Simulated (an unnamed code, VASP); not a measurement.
Given: the input of a run of the unnamed code on HfGe.

input.yaml

```yaml
crystal:
  lattice:
    - [3.50083787, 0.0, 0.0]
    - [0.0, 3.50083787, 0.0]
    - [0.0, 0.0, 3.50083787]
  atoms:
    - { symbol: Hf, position: [0.0, 0.0, 0.0] }
    - { symbol: Ge, position: [0.5, 0.5, 0.5] }
hamiltonian:
  xc: hse06
  pseudopotentials: { kind: paw }
kpoints:
  mp_grid: { grid: [4, 4, 4] }
scf:
  occupations: { method: fermi_dirac, width: 0.05 }
output:
  forces: true
  stress: true
  eigenvalues: true
relax:
  f_tol: 0.01
  max_steps: 40
  cell: { stress_tol: 0.05 }
```

Potentials or basis: unnamed-code PAW.

Command:

```console
$ dft run input.yaml --threads 2 --pin off --max-ram 5632MiB --backend cpu --events-out ev --progress --plain --runs-dir out
```

Task: Translate it to VASP 6.6.1. Potentials there: VASP PAW PBE potentials, release 64 (Hf_pv, Ge_d).

Result: As run (the cutoff follows the program's own potentials):

POSCAR

```
HfGe
1.0
    3.5008378700      0.0000000000      0.0000000000
    0.0000000000      3.5008378700      0.0000000000
    0.0000000000      0.0000000000      3.5008378700
Hf Ge
1 1
Direct
    0.0000000000      0.0000000000      0.0000000000
    0.5000000000      0.5000000000      0.5000000000
```

The input INCAR.step1:

```
SYSTEM = HfGe
ALGO = Normal ; EDIFF = 1E-5
ENCUT = 600 ; GGA = PE
ISMEAR = -1 ; LASPH = .True.
LCHARG = .False. ; LREAL = .False.
LWAVE = .True. ; NBANDS = 19
NELM = 80 ; PREC = Accurate
SIGMA = 0.05
```

The input INCAR.step2:

```
SYSTEM = HfGe
ALGO = Normal ; EDIFF = 1E-6
EDIFFG = -0.01 ; ENCUT = 600
GGA = PE ; HFSCREEN = 0.2079
IBRION = 2 ; ISIF = 3
ISMEAR = -1 ; ISTART = 1
LASPH = .True. ; LCHARG = .False.
LHFCALC = .True. ; LREAL = .False.
LWAVE = .False. ; NELM = 80
NSW = 60 ; PREC = Accurate
PRECFOCK = Normal ; SIGMA = 0.05
```

Contents of KPOINTS:

```
k-points
0
Gamma
  4 4 4
  0 0 0
```

Potentials or basis: VASP PAW PBE potentials, release 64 (Hf_pv, Ge_d).

Command:

```bash
$ cat potpaw_PBE.64/Hf_pv/POTCAR potpaw_PBE.64/Ge_d/POTCAR > POTCAR
$ cp INCAR.step1 INCAR
$ mpirun -np 1 vasp_std > vasp.out
$ cp INCAR.step2 INCAR
$ mpirun -np 1 vasp_std > vasp.out
```

Both were run:

|  | VASP | unnamed code | unnamed code less VASP |
| --- | --- | --- | --- |
| gap on the k mesh at the Fermi level, each at its own relaxed structure (eV) | none | none | - |
| relaxed volume (Å³/atom) | 18.78 | 19.00 | +0.218 |
| relaxed length of the cell vector where the two differ most in proportion (Å) | 3.349 | 3.362 | +0.0129 |

A gap of «none» marks a metal or a gap that the smearing closes. VASP's potentials hold 24 valence electrons a cell and the unnamed code's 40, so a difference there can come from the potentials and not from the codes.

The k mesh is coarse, so the values compare programs but aren't converged. Spin-orbit coupling is off throughout. Noted on the unnamed code's run: the plane-wave basis is chosen anew once the cell has moved, so the energies of steps on either side of that aren't comparable.

How long it took:

|  | unnamed code | VASP |
| --- | --- | --- |
| wall time | 38 s | not given |
| run on | 2 threads | 1 core |
| processor | AMD EPYC 7R13 (Zen 3) | Intel Xeon Platinum 8488C (Sapphire Rapids) |
| GPUs | 1 NVIDIA H100 GPU | none |
| launch command | not recorded | `mpirun -np 1 vasp_std > vasp.out` |

Each time is that of a single run on a host shared with other jobs, which can slow it. The unnamed code's time covers its whole relaxation, of 5 steps. The unnamed code was a development build.
